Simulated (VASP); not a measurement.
# Al (P6_3/mmc) in VASP: notebook

The runs below take Al through single point, relaxation of cell and atoms, with PBEsol.

Everything below comes from runs of VASP 6.6.1. Logs are shortened: lines on timing, memory, paths and dates and some standing lists are left out, and cuts for length are marked.

**1. The cell of the first run**

The structure is hexagonal, space group P6_3/mmc (No. 194). Conventional cell: a = 2.849 Å, b = 2.849 Å, c = 4.644 Å, α = 90.00°, β = 90.00°, γ = 120.00°. Within 3.7 Å of Al (site symmetry -6m2) lie 12 Al at 2.85 Å.

This isn't the form of Al at room conditions, which is fcc.

**2. Single point, PBEsol**

INCAR

```
SYSTEM = Al
  PREC = Accurate
  ENCUT = 500
  EDIFF = 1E-6
  ISMEAR = 1
  SIGMA = 0.1
  LREAL = .False.
  LASPH = .True.
  NELM = 120
  ALGO = Normal
  ISIF = 2
  LWAVE = .False.
  LCHARG = .False.
  GGA = PS
  NBANDS = 10
  GGA_COMPAT = .False.
```

KPOINTS

```
Automatic mesh
0
Gamma
  18 18 9
  0 0 0
```

POSCAR

```
Al
1.0
    2.8486105811      0.0000002924      0.0000000000
   -1.4243055437      2.4669689825      0.0000000000
    0.0000000000      0.0000000000      4.6441161656
Al
2
Direct
    0.6666666667      0.3333333333      0.7500000000
    0.3333333333      0.6666666667      0.2500000000
```

Potentials or basis: VASP PAW PBE potentials, release 64 (Al).

Run with:

```bash
> cat potpaw_PBE.64/Al/POTCAR > POTCAR
> mpirun -np 1 vasp_std > vasp.out
```

OUTCAR:

```text
SYSTEM = Al
   PREC = Accurate
   ENCUT = 500
   EDIFF = 1E-6
   ISMEAR = 1
   LREAL = .False.
   LASPH = .True.
   NELM = 120
   ISIF = 2
   GGA = PS

 ion  position               nearest neighbor table
   1  0.667  0.333  0.750-   2 2.85   2 2.85   2 2.85   2 2.85   2 2.85   2 2.85
   2  0.333  0.667  0.250-   1 2.85   1 2.85   1 2.85   1 2.85   1 2.85   1 2.85

  LATTYP: Found a hexagonal cell.
 ALAT       =     2.8486105811
 C/A-ratio  =     1.6303092449

  Lattice vectors:

 A1 = (   2.8486105811,   0.0000002924,   0.0000000000)
 A2 = (  -1.4243055437,   2.4669689825,   0.0000000000)
 A3 = (   0.0000000000,   0.0000000000,   4.6441161656)

Analysis of symmetry for initial positions (statically):
=====================================================================
 Subroutine PRICEL returns:
 Original cell was already a primitive cell.

 Routine SETGRP: Setting up the symmetry group for a
 hexagonal supercell.

 Subroutine GETGRP returns: Found 24 space group operations
 (whereof 12 operations were pure point group operations)
 out of a pool of 24 trial point group operations.

The static configuration has the point symmetry D_3d.
 The point group associated with its full space group is D_6h.

Analysis of symmetry for dynamics (positions and initial velocities):
=====================================================================
 Subroutine PRICEL returns:
 Original cell was already a primitive cell.

 Routine SETGRP: Setting up the symmetry group for a
 hexagonal supercell.

 Subroutine GETGRP returns: Found 24 space group operations
 (whereof 12 operations were pure point group operations)
 out of a pool of 24 trial point group operations.

The dynamic configuration has the point symmetry D_3d.
 The point group associated with its full space group is D_6h.

 Subroutine INISYM returns: Found 24 space group operations
 (whereof 12 operations are pure point group operations),
 and found     1 'primitive' translations

----------------------------------------------------------------------------------------

                                     Primitive cell

  volume of cell :      32.6362

  direct lattice vectors                    reciprocal lattice vectors
     2.848610581  0.000000292  0.000000000     0.351048314  0.202677886  0.000000000
    -1.424305544  2.466968983  0.000000000    -0.000000042  0.405355701  0.000000000
     0.000000000  0.000000000  4.644116166     0.000000000  0.000000000  0.215326224

  length of vectors
     2.848610581  2.848610581  4.644116166     0.405355701  0.405355701  0.215326224

  position of ions in fractional coordinates (direct lattice)
     0.666666667  0.333333333  0.750000000
     0.333333333  0.666666667  0.250000000

  ion indices of the primitive-cell ions
   primitive index   ion index
                 1           1
                 2           2

----------------------------------------------------------------------------------------

 KPOINTS: Automatic mesh

Automatic generation of k-mesh.
 Grid dimensions read from file:
 generate k-points for:   18   18    9

 Generating k-lattice:

  Cartesian coordinates                     Fractional coordinates (reciprocal lattice)
     0.019502684  0.011259883  0.000000000     0.055555556  0.000000000  0.000000000
    -0.000000002  0.022519761  0.000000000    -0.000000000  0.055555556  0.000000000
     0.000000000  0.000000000  0.023925136     0.000000000  0.000000000  0.111111111

  Length of vectors
     0.022519761  0.022519761  0.023925136

  Shift w.r.t. Gamma in fractional coordinates (k-lattice)
     0.000000000  0.000000000  0.000000000

 Subroutine IBZKPT returns following result:
 ===========================================

 Found    185 irreducible k-points:

 Following reciprocal coordinates:
            Coordinates               Weight
  0.000000  0.000000  0.000000      1.000000
  0.055556 -0.000000  0.000000      6.000000
  0.111111 -0.000000  0.000000      6.000000
  0.166667 -0.000000  0.000000      6.000000
  0.222222  0.000000  0.000000      6.000000
  0.277778  0.000000  0.000000      6.000000
[... 16 lines left out ...]
  0.333333  0.111111  0.000000     12.000000
  0.388889  0.111111  0.000000     12.000000
 [... further k-points ...]
   k-points           NKPTS =    185   k-points in BZ     NKDIM =    185   number of bands    NBANDS=     10
   number of dos      NEDOS =    301   number of ions     NIONS =      2
   total plane-waves  NPLWV =  20736
   dimension x,y,z NGX =    24 NGY =   24 NGZ =   36
   dimension x,y,z NGXF=    48 NGYF=   48 NGZF=   72
   ions per type =               2
   NGX,Y,Z   is equivalent  to a cutoff of  14.01, 14.01, 12.89 a.u.
   NGXF,Y,Z  is equivalent  to a cutoff of  28.01, 28.01, 25.77 a.u.
 SYSTEM =  Al
   PREC   = accura    normal or accurate (medium, high low for compatibility)
   ISTART =      0    job   : 0-new  1-cont  2-samecut
   ICHARG =      2    charge: 1-file 2-atom 10-const
   ISPIN  =      1    spin polarized calculation?
   LNONCOLLINEAR =      F non collinear calculations
   LSORBIT =      F    spin-orbit coupling
   LASPH  =      T    aspherical Exc in radial PAW
   ENCUT  =  500.0 eV  36.75 Ry    6.06 a.u.   5.19  5.19  8.47*2*pi/ulx,y,z
   NELM   =    120;   NELMIN=  2; NELMDL= -5     # of ELM steps
   EDIFF  = 0.1E-05   stopping-criterion for ELM
   LREAL  =      F    real-space projection
   EDIFFG = 0.1E-04   stopping-criterion for IOM
   NSW    =      0    number of steps for IOM
   IBRION =     -1    ionic relax: 0-MD 1-quasi-New 2-CG
   NFREE  =      0    steps in history (QN), initial steepest desc. (CG)
   ISIF   =      2    stress and relaxation
   ISYM   =      2    0-nonsym 1-usesym 2-fastsym
   POTIM  = 0.5000    time-step for ionic-motion
   TEBEG  =    0.0;   TEEND  =   0.0 temperature during run
   PSTRESS=    0.0 pullay stress
   NELECT =       6.0000    total number of electrons
   NUPDOWN=      -1.0000    fix difference up-down
   EMIN   =  10.00;   EMAX   =-10.00  energy-range for DOS
   EFERMI =   0.00;   METHOD = LEGACY
   ISMEAR =     1;   SIGMA  =   0.10  broadening in eV -4-tet -1-fermi 0-gaus
   EFERMI_NEDOS =   21; number of points for ismear=-14 and -15
   IALGO  =     38    algorithm
   IMIX   =      4    mixing-type and parameters
     AMIX     =   0.40;   BMIX     =  1.00
     AMIX_MAG =   1.60;   BMIX_MAG =  1.00
  volume/ion in A,a.u.               =      16.32       110.12
  Fermi-wavevector in a.u.,A,eV,Ry     =   0.930876  1.759101 11.789865  0.866531
  Thomas-Fermi vector in A             =   2.057311
   LORBIT       =      0    0 simple, 1 ext, 2 COOP (PROOUT), +10 PAW based schemes
   GGA     = PS    functional components
   LHFCALC =     F    Hartree Fock is set to
   AEXX    =    0.0000 exact exchange contribution
   IVDW    =     0    specifies the selected vdW correction
   LEPSILON=     F    determine dielectric tensor
   LRPA    =     F    only Hartree local field effects (RPA)
 non-spin polarized calculation
 Methfessel and Paxton  Order N= 1 SIGMA  =   0.10
  energy-cutoff  :      500.00
  volume of cell :       32.64
 maximum number of plane-waves:       844
 NGX is ok and might be reduce to    24

 number of electron       6.0000000 magnetization

 Free energy of the ion-electron system (eV)
  ---------------------------------------------------
  ext. energy  EPLUGINS =         0.00000000
  ---------------------------------------------------
  free energy    TOTEN  =        -8.12172663 eV

  energy without entropy =       -8.12191157  energy(sigma->0) =       -8.12178828

 E-fermi :   8.0517     XC(G=0): -10.2985

 val. band max:        8.0498634830   @ k =   0.1667   0.1111   0.2222
 cond. band min:       8.0539838909   @ k =   0.3889   0.1111   0.0000
 fundamental gap:      0.0041204079
 Fermi energy:         8.0517271337

 k-point     1 :       0.0000    0.0000    0.0000
  band No.  band energies     occupation
      1      -3.1432      2.00000
      2       3.4403      2.00000
      3       3.6897      2.00000
      4      18.6830      0.00000
      5      18.6830      0.00000
      6      19.0656      0.00000
      7      19.0656      0.00000
      8      20.2241      0.00000
      9      22.1510      0.00000
     10      22.5459      0.00000

 k-point     2 :       0.0556   -0.0000    0.0000
  band No.  band energies     occupation
      1      -3.0682      2.00000
      2       3.5098      2.00000
      3       3.7630      2.00000
      4      17.1225      0.00000
      5      17.7648      0.00000
      6      18.9460      0.00000
      7      20.1116      0.00000
      8      20.8986      0.00000
      9      22.3695      0.00000
     10      22.6853      0.00000

 k-point     3 :       0.1111   -0.0000    0.0000
  band No.  band energies     occupation
      1      -2.8434      2.00000
      2       3.7183      2.00000
      3       3.9819      2.00000
      4      15.0548      0.00000
      5      16.8087      0.00000
      6      18.1722      0.00000
      7      20.7606      0.00000
      8      20.9316      0.00000
      9      21.4304      0.00000
     10      22.0226      0.00000

 k-point     4 :       0.1667   -0.0000    0.0000
  band No.  band energies     occupation
      1      -2.4696      2.00000
      2       4.0657      2.00000
      3       4.3436      2.00000
      4      13.0014      0.00000
      5      15.9775      0.00000
      6      17.2603      0.00000
      7      18.9986      0.00000
      8      19.3164      0.00000
      9      21.5762      0.00000
     10      22.0391      0.00000
[... 222 lines left out ...]
 k-point    22 :       0.2778    0.1111    0.0000
  band No.  band energies     occupation
      1      -0.2482      2.00000
      2       6.1471      2.00000
      3       6.2706      2.00000
      4       7.8278      2.00684
      5      11.2940      0.00000
      6      13.6979      0.00000
      7      14.2798      0.00000
      8      17.6431      0.00000
      9      17.8026      0.00000
     10      18.9795      0.00000

 k-point    23 :       0.3333    0.1111    0.0000
  band No.  band energies     occupation
      1       0.7027      2.00000
      2       5.7330      2.00000
      3       7.0427      2.00000
      4       7.6381      2.00000
      5      10.8603      0.00000
      6      12.1297      0.00000
      7      12.8969      0.00000
      8      17.2699      0.00000
      9      17.4990      0.00000
     10      18.6654      0.00000

 k-point    24 :       0.3889    0.1111    0.0000
  band No.  band energies     occupation
      1       1.7897      2.00000
      2       4.3524      2.00000
      3       8.0540      0.96181
      4       8.5162     -0.00000
      5      10.3568      0.00000
      6      10.7102      0.00000
      7      11.8564      0.00000
      8      17.0485      0.00000
      9      17.3156      0.00000
     10      18.4737      0.00000

 [... further k-points ...]

------------------------ aborting loop because EDIFF is reached ----------------------------------------

  FORCE on cell =-STRESS in cart. coord.  units (eV):
  Direction    XX          YY          ZZ          XY          YZ          ZX
  --------------------------------------------------------------------------------------
  -------------------------------------------------------------------------------------
  Total       -0.0051947     -0.0051947      0.0454912     -0.0000000      0.0000000      0.0000000
  in kB       -0.2550167     -0.2550167      2.2332549     -0.0000000      0.0000000      0.0000000
  external PRESSURE =       0.5744072 kB  Pullay stress =       0.0000000 kB

 VOLUME and BASIS-vectors are now :
 -----------------------------------------------------------------------------
  energy-cutoff  :      500.00
  volume of cell :       32.64
      direct lattice vectors                 reciprocal lattice vectors
     2.848610581  0.000000292  0.000000000     0.351048314  0.202677886  0.000000000
    -1.424305544  2.466968983  0.000000000    -0.000000042  0.405355701  0.000000000
     0.000000000  0.000000000  4.644116166     0.000000000  0.000000000  0.215326224

 POSITION                                       TOTAL-FORCE (eV/Angst)
 -----------------------------------------------------------------------------------
      1.42431      0.82232      3.48309         0.000000      0.000000      0.000000
     -0.00000      1.64465      1.16103        -0.000000      0.000000      0.000000
 -----------------------------------------------------------------------------------
    total drift:                                0.000000     -0.000000     -0.000000

  FREE ENERGIE OF THE ION-ELECTRON SYSTEM (eV)
  ---------------------------------------------------
  free  energy   TOTEN  =        -8.1217266285 eV

  energy  without entropy=       -8.1219115729  energy(sigma->0) =       -8.12178828
```

It took 27 s on 1 thread of Intel Xeon (Emerald Rapids), shared host; peak memory 0.18 GiB.

Results:

```yaml
Free_energy: -8.1217 eV
Pressure: 0.1 GPa
Band_gap_on_the_k_mesh: zero (bands 3 and 4 overlap by 6.48 eV)
```

Levels at points of the mesh, in eV from the Fermi level:
```
           k point  band 1  band 2  band 3  band 4  band 5  band 6
(0.00, 0.00, 0.00)  -11.19   -4.61   -4.36   10.63   10.63   11.01
(0.50, 0.00, 0.00)   -5.34   -5.16    0.62    1.18    1.50    1.81
```

Caveat: the PAW data sets were made with another functional, which shifts forces and pressure a little.

**3. Relaxation of cell and atoms, PBEsol**

This run uses another cell than the first one, of 16.67 Å³/atom.

INCAR

```
PREC = Accurate
ENCUT = 500
EDIFF = 1E-7
ISMEAR = 1
SIGMA = 0.1
LREAL = F
LASPH = T
NELM = 120
ALGO = Normal
ISIF = 3
LWAVE = F
LCHARG = F
GGA = PS
IBRION = 2
NSW = 80
EDIFFG = -0.01
GGA_COMPAT = F
NELMIN = 4
```

KPOINTS

```
Automatic mesh
0
Gamma
  18 18 9
```

POSCAR

```
Al
1.0
    2.8124550000      0.0000000000      0.0000000000
   -1.4062280000      2.4356580000      0.0000000000
    0.0000000000      0.0000000000      4.8668500000
Al
2
Direct
    0.6666666667      0.3333333333      0.7500000000
    0.3333333333      0.6666666667      0.2500000000
```

Potentials or basis: VASP PAW PBE potentials, release 64 (Al).

Run with:

```bash
> cat potpaw_PBE.64/Al/POTCAR > POTCAR
> mpirun -np 1 vasp_std > vasp.out
```

OUTCAR:

```text
PREC = Accurate
   ENCUT = 500
   EDIFF = 1E-7
   ISMEAR = 1
   LREAL = F
   LASPH = T
   NELM = 120
   ISIF = 3
   GGA = PS
   IBRION = 2
   NSW = 80
   EDIFFG = -0.01
   NELMIN = 4

 ion  position               nearest neighbor table
   1  0.667  0.333  0.750-   2 2.93   2 2.93   2 2.93   2 2.93   2 2.93   2 2.93
   2  0.333  0.667  0.250-   1 2.93   1 2.93   1 2.93   1 2.93   1 2.93   1 2.93

  LATTYP: Found a hexagonal cell.
 ALAT       =     2.8124550000
 C/A-ratio  =     1.7304632430

  Lattice vectors:

 A1 = (   2.8124550000,   0.0000000000,   0.0000000000)
 A2 = (  -1.4062280000,   2.4356580000,   0.0000000000)
 A3 = (   0.0000000000,   0.0000000000,   4.8668500000)

Analysis of symmetry for initial positions (statically):
[... 370 lines left out ...]

 val. band max:        8.0304570769   @ k =   0.5000   0.0000   0.1111
 cond. band min:       8.0414422535   @ k =   0.3889   0.1111   0.0000
 fundamental gap:      0.0109851766
 Fermi energy:         8.0357373224

 k-point     1 :       0.0000    0.0000    0.0000
  band No.  band energies     occupation
      1      -3.1467      2.00000
      2       3.4232      2.00000
      3       3.6567      2.00000
      4      18.6966      0.00000
      5      18.6966      0.00000
      6      19.0746      0.00000
      7      19.0746      0.00000
[... 221 lines left out ...]
 k-point    24 :       0.3889    0.1111    0.0000
  band No.  band energies     occupation
      1       1.7894      2.00000
      2       4.3533      2.00000
      3       8.0414      0.90361
      4       8.4883     -0.00000
      5      10.3476      0.00000
      6      10.6994      0.00000
      7      11.8400      0.00000

 [... further k-points ...]

------------------------ aborting loop because EDIFF is reached ----------------------------------------

  FORCE on cell =-STRESS in cart. coord.  units (eV):
  Direction    XX          YY          ZZ          XY          YZ          ZX
  --------------------------------------------------------------------------------------
  -------------------------------------------------------------------------------------
  Total       -0.0073999     -0.0073999     -0.0014016      0.0000000      0.0000000      0.0000000
  in kB       -0.3629177     -0.3629179     -0.0687388      0.0000001      0.0000000      0.0000000
  external PRESSURE =      -0.2648581 kB  Pullay stress =       0.0000000 kB
[... 17 lines left out ...]
  FREE ENERGIE OF THE ION-ELECTRON SYSTEM (eV)
  ---------------------------------------------------
  free  energy   TOTEN  =        -8.1217972416 eV

  energy  without entropy=       -8.1220050212  energy(sigma->0) =       -8.12186650

 reached required accuracy - stopping structural energy minimisation
```

Wall time 2.6 min (1 thread of Intel Xeon (Emerald Rapids), shared host); peak memory 0.17 GiB.

What came out:

```yaml
Free_energy: -8.1218 eV
Relaxed_volume: 16.33 Å³/atom
Relaxed_cell: a = 2.848 Å, b = 2.848 Å, c = 4.652 Å, α = 90.00°, β = 90.00°, γ = 120.00°
Space_group_after_relaxing_to_0.1_Å: P6_3/mmc (No. 194)
Energy_gained_by_relaxing: 10.6 meV/atom
Ionic_steps: 13
Pressure_after_relaxing: 0.0 GPa
Band_gap_on_the_k_mesh: zero (bands 3 and 4 overlap by 6.45 eV)
```

The path:
| step | energy change (eV) | largest force (eV/Å) | pressure (GPa) | volume (Å³) |
| --- | --- | --- | --- | --- |
| 1 | 0.0000 | 0.0000 | -1.25 | 33.34 |
| 2 | -0.0055 | 0.0000 | 0.11 | 32.71 |
| 3 | -0.0067 | 0.0000 | 2.05 | 31.91 |
| 4 | -0.0072 | 0.0000 | 1.29 | 32.22 |
| 5 | -0.0101 | 0.0000 | 1.51 | 32.10 |
| 6 | -0.0139 | 0.0000 | 2.35 | 31.75 |
| 7 | -0.0178 | 0.0000 | 1.65 | 32.01 |
| 8 | -0.0207 | 0.0000 | -0.10 | 32.70 |
| 9 | -0.0209 | 0.0000 | 0.28 | 32.55 |
| 10 | -0.0209 | 0.0000 | 0.24 | 32.57 |
| 11 | -0.0211 | 0.0000 | 0.16 | 32.60 |
| 12 | -0.0212 | 0.0000 | -0.09 | 32.69 |
| 13 | -0.0213 | 0.0000 | -0.03 | 32.67 |

Final structure:
```
Al
1.0
     2.84769    0.00000    0.00000
    -1.42385    2.46617    0.00000
     0.00000    0.00000    4.65172
Al
2
Direct
  0.66667 0.33333 0.75000
  0.33333 0.66667 0.25000
```

Caveat: the PAW data sets were made with another functional, which shifts forces and pressure a little.
